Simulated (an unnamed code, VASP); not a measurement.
Two plane-wave programs on CuI

Contents of POSCAR:

```
CuI
1.0
    3.5037460410     -3.5931531833      0.0000000000
    3.5037460410      3.5931531833      0.0000000000
    0.0000000000      0.0000000000      4.3220096083
Cu I
2 2
Direct
    0.4168025133      0.5831974867      0.7500000000
    0.5831974867      0.4168025133      0.2500000000
    0.7779467552      0.2220532448      0.7500000000
    0.2220532448      0.7779467552      0.2500000000
```

File INCAR.step1:

```
  ALGO = Normal
  EDIFF = 1E-4
  ENCUT = 520
  GGA = PE
  ISMEAR = 0
  LASPH = T
  LCHARG = F
  LREAL = F
  LWAVE = T
  NBANDS = 26
  NELM = 80
  PREC = Accurate
  SIGMA = 0.01
```

INCAR.step2

```
  ALGO = Normal
  EDIFF = 1E-7
  ENCUT = 520
  ISIF = 2
  ISMEAR = 0
  ISTART = 1
  LASPH = T
  LCHARG = F
  LMIXTAU = T
  LREAL = F
  LWAVE = F
  METAGGA = R2SCAN
  NBANDS = 26
  NELM = 80
  PREC = Accurate
  SIGMA = 0.01
```

KPOINTS

```
k-points
0
Gamma
  6 6 6
```

Input for the unnamed code:

```yaml
crystal:
  lattice:
    - [3.503746041, -3.5931531833, 0.0]
    - [3.503746041, 3.5931531833, 0.0]
    - [0.0, 0.0, 4.3220096083]
  atoms:
    - { symbol: Cu, position: [0.4168025133, 0.5831974867, 0.75] }
    - { symbol: Cu, position: [0.5831974867, 0.4168025133, 0.25] }
    - { symbol: I, position: [0.7779467552, 0.2220532448, 0.75] }
    - { symbol: I, position: [0.2220532448, 0.7779467552, 0.25] }
kpoints:
  mp_grid: { grid: [6, 6, 6] }
  band_path:
    path:
      - [0.0, 0.0, 0.0]
      - [-0.5, 0.5, 0.0]
      - [-0.4877134658, 0.5122865342, 0.0]
      - [0.4877134658, 0.4877134658, 0.0]
      - [0.0, 0.0, 0.5]
      - [0.4877134658, 0.4877134658, 0.5]
      - [-0.4877134658, 0.5122865342, 0.5]
      - [-0.5, 0.5, 0.5]
      - [0.0, 0.5, 0.0]
    npoints: 1
hamiltonian:
  xc: r2scan
scf:
  occupations: { method: fixed }
  n_extra_bands: 5
output:
  forces: true
  stress: true
  eigenvalues: true
```

Alike in both runs: task single point; functional r2SCAN; k mesh 6 × 6 × 6; no spin polarisation.

|  | VASP | unnamed code |
| --- | --- | --- |
| version | VASP 6.6.1 | unnamed code |
| potentials or method | VASP PAW PBE potentials, release 64 (Cu, I) | plane waves, PAW |
| plane-wave cutoff (eV) | 520 | 500 |
| occupations | gaussian, width 0.01 eV | fixed |
| valence electrons in the cell | 36 | 72 |

```tsv
	VASP	unnamed code	unnamed code less VASP
gap on the k mesh at the Fermi level (eV)	1.36	1.36	-0.003
pressure (GPa)	1.0	1.0	-0.02
traceless stress, the component that is largest in VASP (GPa)	0.04	0.08	+0.037
rms of the force components (eV/Å)	0.016	0.007	-0.0083
```

VASP's potentials were made for PBE, not for r2SCAN. Atom by atom the forces differ by 0.013 eV/Å (rms over components). VASP's potentials hold 36 valence electrons a cell and the unnamed code's 72, so a difference there can come from the potentials and not from the codes.

Spin-orbit coupling is off throughout.

Time and hardware:

|  | unnamed code | VASP |
| --- | --- | --- |
| wall time | 20 s | not given |
| run on | 2 threads | 1 core |
| processor | Arm Neoverse V1 | virtual AMD Turin |
| launch command | `dft run input.yaml --threads 2 --pin off --max-ram 2764MiB --backend cpu --events-out ev --progress --plain --runs-dir out` | `mpirun -np 1 vasp_std > vasp.out` |

Each run was timed once on a shared host, so it is rough. A time includes anything else that the run computed. The unnamed code was a development build.
